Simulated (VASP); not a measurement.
# GaP in VASP: single point with PBE+D3(BJ)

Aim: the single point of GaP with PBE+D3(BJ).

Everything below comes from runs of VASP 6.6.1. Logs are shortened: lines on timing, memory, paths and dates and some standing lists are left out, and cuts for length are marked.

### 1 The cell of the first run

The cell holds a slab with vacuum, 4 atoms: a = 3.851 Å, b = 3.851 Å, c = 21.228 Å, α = 90.00°, β = 90.00°, γ = 120.00°.

### 2 Single point, PBE+D3(BJ)

INCAR reads:

```
SYSTEM = GaP
PREC = Accurate
ENCUT = 400
EDIFF = 1E-6
ISMEAR = 0
SIGMA = 0.05
LREAL = .False.
LASPH = .True.
NELM = 120
ALGO = Normal
ISIF = 2
LWAVE = .False.
LCHARG = .False.
LDIPOL = .True.
IDIPOL = 3
DIPOL = 0.5 0.5 0.283
GGA = PE
IVDW = 12
NBANDS = 26
GGA_COMPAT = .False.
NELMDL = -8
```

KPOINTS reads:

```
regular mesh
0
Gamma
  9 9 1
  0 0 0
```

POSCAR reads:

```
GaP
1.0
    3.8507867071      0.0000000000      0.0000000000
   -1.9253933535      3.3348791129      0.0000000000
    0.0000000000      0.0000000000     21.2284557520
P Ga
2 2
Direct
    0.0000000000      0.0000000000      0.1884263296
    0.3333333333      0.6666666667      0.3463261318
    0.3333333333      0.6666666667      0.2254539191
    0.6666666667      0.3333333333      0.3734824541
```

Potentials or basis: VASP PAW PBE potentials, release 64 (P, Ga_d).

The run is started by

```sh
$ cat potpaw_PBE.64/P/POTCAR potpaw_PBE.64/Ga_d/POTCAR > POTCAR
$ mpirun -np 1 vasp_std > vasp.out
```

OUTCAR:

```text
SYSTEM = GaP
   PREC = Accurate
   ENCUT = 400
   EDIFF = 1E-6
   ISMEAR = 0
   LREAL = .False.
   LASPH = .True.
   NELM = 120
   ISIF = 2
   GGA = PE
   IVDW = 12
   NELMDL = -8
 IVDW          = 12

 ion  position               nearest neighbor table
   1  0.000  0.000  0.188-   3 2.36   3 2.36   3 2.36
   2  0.333  0.667  0.346-   4 2.30   4 2.30   4 2.30   3 2.57
   3  0.333  0.667  0.225-   1 2.36   1 2.36   1 2.36   2 2.57
   4  0.667  0.333  0.373-   2 2.30   2 2.30   2 2.30

  LATTYP: Found a hexagonal cell.
 ALAT       =     3.8507867071
 C/A-ratio  =     5.5127581366

  Lattice vectors:

 A1 = (   3.8507867071,   0.0000000000,   0.0000000000)
 A2 = (  -1.9253933535,   3.3348791129,   0.0000000000)
 A3 = (   0.0000000000,   0.0000000000,  21.2284557520)

Analysis of symmetry for initial positions (statically):
=====================================================================
 Subroutine PRICEL returns:
 Original cell was already a primitive cell.

 Routine SETGRP: Setting up the symmetry group for a
 hexagonal supercell.

 Subroutine GETGRP returns: Found  6 space group operations
 (whereof  6 operations were pure point group operations)
 out of a pool of 24 trial point group operations.

The static configuration has the point symmetry C_3v.

Analysis of symmetry for dynamics (positions and initial velocities):
=====================================================================
 Subroutine PRICEL returns:
 Original cell was already a primitive cell.

 Routine SETGRP: Setting up the symmetry group for a
 hexagonal supercell.

 Subroutine GETGRP returns: Found  6 space group operations
 (whereof  6 operations were pure point group operations)
 out of a pool of 24 trial point group operations.

The dynamic configuration has the point symmetry C_3v.

 Subroutine INISYM returns: Found  6 space group operations
 (whereof  6 operations are pure point group operations),
 and found     1 'primitive' translations

----------------------------------------------------------------------------------------

                                     Primitive cell

  volume of cell :     272.6139

  direct lattice vectors                    reciprocal lattice vectors
     3.850786707  0.000000000  0.000000000     0.259687195  0.149930472  0.000000000
    -1.925393354  3.334879113  0.000000000     0.000000000  0.299860944  0.000000000
     0.000000000  0.000000000 21.228455752     0.000000000  0.000000000  0.047106582

  length of vectors
     3.850786707  3.850786707 21.228455752     0.299860944  0.299860944  0.047106582

  position of ions in fractional coordinates (direct lattice)
     0.000000000  0.000000000  0.188426330
     0.333333333  0.666666667  0.346326132
     0.333333333  0.666666667  0.225453919
     0.666666667  0.333333333  0.373482454

  ion indices of the primitive-cell ions
   primitive index   ion index
                 1           1
                 2           2
                 3           3
                 4           4

----------------------------------------------------------------------------------------

 KPOINTS: regular mesh

Automatic generation of k-mesh.
 Grid dimensions read from file:
 generate k-points for:    9    9    1

 Generating k-lattice:

  Cartesian coordinates                     Fractional coordinates (reciprocal lattice)
     0.028854133  0.016658941  0.000000000     0.111111111  0.000000000  0.000000000
     0.000000000  0.033317883  0.000000000     0.000000000  0.111111111  0.000000000
     0.000000000  0.000000000  0.047106582     0.000000000  0.000000000  1.000000000

  Length of vectors
     0.033317883  0.033317883  0.047106582

  Shift w.r.t. Gamma in fractional coordinates (k-lattice)
     0.000000000  0.000000000  0.000000000

 Subroutine IBZKPT returns following result:
 ===========================================

 Found     12 irreducible k-points:

 Following reciprocal coordinates:
            Coordinates               Weight
  0.000000  0.000000  0.000000      1.000000
  0.111111  0.000000  0.000000      6.000000
  0.222222  0.000000  0.000000      6.000000
  0.333333  0.000000  0.000000      6.000000
  0.444444  0.000000  0.000000      6.000000
  0.111111  0.111111  0.000000      6.000000
  0.222222  0.111111  0.000000     12.000000
  0.333333  0.111111  0.000000     12.000000
  0.444444  0.111111  0.000000      6.000000
  0.222222  0.222222  0.000000      6.000000
  0.333333  0.222222  0.000000     12.000000
  0.333333  0.333333  0.000000      2.000000
   k-points           NKPTS =     12   k-points in BZ     NKDIM =     12   number of bands    NBANDS=     26
   number of dos      NEDOS =    301   number of ions     NIONS =      4
   total plane-waves  NPLWV = 109760
   dimension x,y,z NGX =    28 NGY =   28 NGZ =  140
   dimension x,y,z NGXF=    56 NGYF=   56 NGZF=  280
   ions per type =               2   2
   NGX,Y,Z   is equivalent  to a cutoff of  12.09, 12.09, 10.96 a.u.
   NGXF,Y,Z  is equivalent  to a cutoff of  24.18, 24.18, 21.93 a.u.
 SYSTEM =  GaP
   PREC   = accura    normal or accurate (medium, high low for compatibility)
   ISTART =      0    job   : 0-new  1-cont  2-samecut
   ICHARG =      2    charge: 1-file 2-atom 10-const
   ISPIN  =      1    spin polarized calculation?
   LNONCOLLINEAR =      F non collinear calculations
   LSORBIT =      F    spin-orbit coupling
   LASPH  =      T    aspherical Exc in radial PAW
   ENCUT  =  400.0 eV  29.40 Ry    5.42 a.u.   6.28  6.28 34.62*2*pi/ulx,y,z
   NELM   =    120;   NELMIN=  2; NELMDL= -8     # of ELM steps
   EDIFF  = 0.1E-05   stopping-criterion for ELM
   LREAL  =      F    real-space projection
   EDIFFG = 0.1E-04   stopping-criterion for IOM
   NSW    =      0    number of steps for IOM
   IBRION =     -1    ionic relax: 0-MD 1-quasi-New 2-CG
   NFREE  =      0    steps in history (QN), initial steepest desc. (CG)
   ISIF   =      2    stress and relaxation
   ISYM   =      2    0-nonsym 1-usesym 2-fastsym
   POTIM  = 0.5000    time-step for ionic-motion
   TEBEG  =    0.0;   TEEND  =   0.0 temperature during run
   PSTRESS=    0.0 pullay stress
   NELECT =      36.0000    total number of electrons
   NUPDOWN=      -1.0000    fix difference up-down
   EMIN   =  10.00;   EMAX   =-10.00  energy-range for DOS
   EFERMI =   0.00;   METHOD = LEGACY
   ISMEAR =     0;   SIGMA  =   0.05  broadening in eV -4-tet -1-fermi 0-gaus
   EFERMI_NEDOS =   21; number of points for ismear=-14 and -15
   IALGO  =     38    algorithm
   IMIX   =      4    mixing-type and parameters
     AMIX     =   0.40;   BMIX     =  1.00
     AMIX_MAG =   1.60;   BMIX_MAG =  1.00
  volume/ion in A,a.u.               =      68.15       459.92
  Fermi-wavevector in a.u.,A,eV,Ry     =   0.833668  1.575404  9.456076  0.695002
  Thomas-Fermi vector in A             =   1.946930
   LORBIT       =      0    0 simple, 1 ext, 2 COOP (PROOUT), +10 PAW based schemes
   GGA     = PE    functional components
   LHFCALC =     F    Hartree Fock is set to
   AEXX    =    0.0000 exact exchange contribution
   IVDW    =    12    specifies the selected vdW correction
   LEPSILON=     F    determine dielectric tensor
   LRPA    =     F    only Hartree local field effects (RPA)
 non-spin polarized calculation
 Gauss-broadening in eV      SIGMA  =   0.05
  energy-cutoff  :      400.00
  volume of cell :      272.61
 maximum number of plane-waves:      4963
 NGX is ok and might be reduce to    28

 number of electron      35.9999993 magnetization

 dipolmoment           0.000000      0.000000     -0.183957 electrons x Angstroem

 Free energy of the ion-electron system (eV)
  ---------------------------------------------------
  ext. energy  EPLUGINS =         0.00000000
  ---------------------------------------------------
  free energy    TOTEN  =       -16.58462764 eV

  energy without entropy =      -16.58359442  energy(sigma->0) =      -16.58411103

 E-fermi :  -1.5327     XC(G=0):  -3.6696

 val. band max:       -1.5600750705   @ k =   0.0000   0.0000   0.0000
 cond. band min:      -1.5054099265   @ k =   0.3333   0.3333   0.0000
 fundamental gap:      0.0546651441
 Fermi energy:        -1.5327426294

 k-point     1 :       0.0000    0.0000    0.0000
  band No.  band energies     occupation
      1     -17.6708      2.00000
      2     -17.5645      2.00000
      3     -17.5645      2.00000
      4     -17.4907      2.00000
      5     -17.4907      2.00000
      6     -16.0031      2.00000
[... 18 lines left out ...]
     25       2.7946      0.00000
     26       3.3637      0.00000

 k-point     2 :       0.1111    0.0000    0.0000
  band No.  band energies     occupation
      1     -17.6666      2.00000
      2     -17.5683      2.00000
      3     -17.5618      2.00000
      4     -17.4925      2.00000
      5     -17.4875      2.00000
      6     -15.9981      2.00000
[... 18 lines left out ...]
     25       2.8562      0.00000
     26       3.1662      0.00000

 k-point     3 :       0.2222    0.0000    0.0000
  band No.  band energies     occupation
      1     -17.6601      2.00000
      2     -17.5744      2.00000
      3     -17.5562      2.00000
      4     -17.4969      2.00000
      5     -17.4777      2.00000
      6     -15.9871      2.00000
[... 18 lines left out ...]
     25       3.2019      0.00000
     26       3.3891      0.00000

 k-point     4 :       0.3333    0.0000    0.0000
  band No.  band energies     occupation
      1     -17.6610      2.00000
      2     -17.5747      2.00000
      3     -17.5522      2.00000
      4     -17.5014      2.00000
      5     -17.4644      2.00000
      6     -15.9790      2.00000
[... 18 lines left out ...]
     25       4.0106      0.00000
     26       4.4305      0.00000

 k-point     5 :       0.4444    0.0000    0.0000
  band No.  band energies     occupation
      1     -17.6655      2.00000
      2     -17.5718      2.00000
      3     -17.5505      2.00000
      4     -17.5037      2.00000
      5     -17.4546      2.00000
      6     -15.9776      2.00000
[... 18 lines left out ...]
     25       4.3617      0.00000
     26       4.7045      0.00000

 k-point     6 :       0.1111    0.1111    0.0000
  band No.  band energies     occupation
      1     -17.6610      2.00000
      2     -17.5735      2.00000
      3     -17.5577      2.00000
      4     -17.4954      2.00000
      5     -17.4813      2.00000
      6     -15.9900      2.00000
[... 18 lines left out ...]
     25       3.3006      0.00000
     26       3.3436      0.00000

 k-point     7 :       0.2222    0.1111    0.0000
  band No.  band energies     occupation
      1     -17.6575      2.00000
      2     -17.5766      2.00000
      3     -17.5537      2.00000
      4     -17.4992      2.00000
      5     -17.4706      2.00000
      6     -15.9798      2.00000
[... 18 lines left out ...]
     25       3.6018      0.00000
     26       3.7217      0.00000

 k-point     8 :       0.3333    0.1111    0.0000
  band No.  band energies     occupation
      1     -17.6600      2.00000
      2     -17.5739      2.00000
      3     -17.5521      2.00000
      4     -17.5018      2.00000
      5     -17.4603      2.00000
      6     -15.9747      2.00000
[... 18 lines left out ...]
     25       4.1451      0.00000
     26       4.7454      0.00000

 k-point     9 :       0.4444    0.1111    0.0000
  band No.  band energies     occupation
      1     -17.6622      2.00000
      2     -17.5717      2.00000
      3     -17.5519      2.00000
      4     -17.5026      2.00000
      5     -17.4561      2.00000
      6     -15.9742      2.00000
[... 18 lines left out ...]
     25       4.2940      0.00000
     26       5.0340      0.00000

 k-point    10 :       0.2222    0.2222    0.0000
  band No.  band energies     occupation
      1     -17.6551      2.00000
      2     -17.5761      2.00000
      3     -17.5532      2.00000
      4     -17.5000      2.00000
      5     -17.4647      2.00000
      6     -15.9719      2.00000
[... 18 lines left out ...]
     25       3.8077      0.00000
     26       4.2760      0.00000

 k-point    11 :       0.3333    0.2222    0.0000
  band No.  band energies     occupation
      1     -17.6546      2.00000
      2     -17.5731      2.00000
      3     -17.5543      2.00000
      4     -17.4995      2.00000
      5     -17.4624      2.00000
      6     -15.9674      2.00000
[... 18 lines left out ...]
     25       4.3863      0.00000
     26       4.6418      0.00000

 k-point    12 :       0.3333    0.3333    0.0000
  band No.  band energies     occupation
      1     -17.6515      2.00000
      2     -17.5724      2.00000
      3     -17.5556      2.00000
      4     -17.4974      2.00000
      5     -17.4653      2.00000
      6     -15.9631      2.00000
[... 18 lines left out ...]
     25       4.7334      0.00000
     26       5.3474      0.00000

------------------------ aborting loop because EDIFF is reached ----------------------------------------

 vacuum level on the upper side and lower side of the slab       (xc-potential included)        -1.644         0.897

 Edisp (eV)   -0.82811

 E8    (eV) :    -0.3678

  FORCE on cell =-STRESS in cart. coord.  units (eV):
  Direction    XX          YY          ZZ          XY          YZ          ZX
  --------------------------------------------------------------------------------------
  -------------------------------------------------------------------------------------
  Total      -0.24706    -0.24706    -0.66523    -0.00000     0.00000    -0.00000
  in kB      -1.45201    -1.45201    -3.90964    -0.00000     0.00000    -0.00000
  external pressure =       -2.27 kB  Pullay stress =        0.00 kB

 VOLUME and BASIS-vectors are now :
 -----------------------------------------------------------------------------
  energy-cutoff  :      400.00
  volume of cell :      272.61
      direct lattice vectors                 reciprocal lattice vectors
     3.850786707  0.000000000  0.000000000     0.259687195  0.149930472  0.000000000
    -1.925393354  3.334879113  0.000000000     0.000000000  0.299860944  0.000000000
     0.000000000  0.000000000 21.228455752     0.000000000  0.000000000  0.047106582

 POSITION                                       TOTAL-FORCE (eV/Angst)
 -----------------------------------------------------------------------------------
      0.00000      0.00000      4.00000         0.000000     -0.000000      0.749669
     -0.00000      2.22325      7.35197         0.000000     -0.000000      0.014279
     -0.00000      2.22325      4.78604         0.000000      0.000000     -0.763554
      1.92539      1.11163      7.92846        -0.000000      0.000000     -0.000393
 -----------------------------------------------------------------------------------
    total drift:                               -0.000002      0.000001      0.000929

  FREE ENERGIE OF THE ION-ELECTRON SYSTEM (eV)
  ---------------------------------------------------
  free  energy   TOTEN  =       -17.4127395175 eV

  energy  without entropy=      -17.4117062955  energy(sigma->0) =      -17.41222291

 vacuum level on the upper side and lower side of the slab         1.188         3.796
```

Wall time 2.1 min (1 thread of Intel Xeon (Emerald Rapids), shared host); peak memory 0.34 GiB.

Results:

* Free energy: -17.4127 eV
* Largest force: 0.764 eV/Å
* Band gap on the k mesh: 0.05 eV (least direct gap 0.43 eV)
* Dispersion energy per atom: -0.207 eV

Forces on the atoms (eV/Å):
```
P    0.000  0.000  0.750
P    0.000  0.000  0.014
Ga   0.000  0.000 -0.764
Ga   0.000  0.000  0.000
```

Caveat: semilocal functionals underestimate gaps, and a narrow one can read as zero.
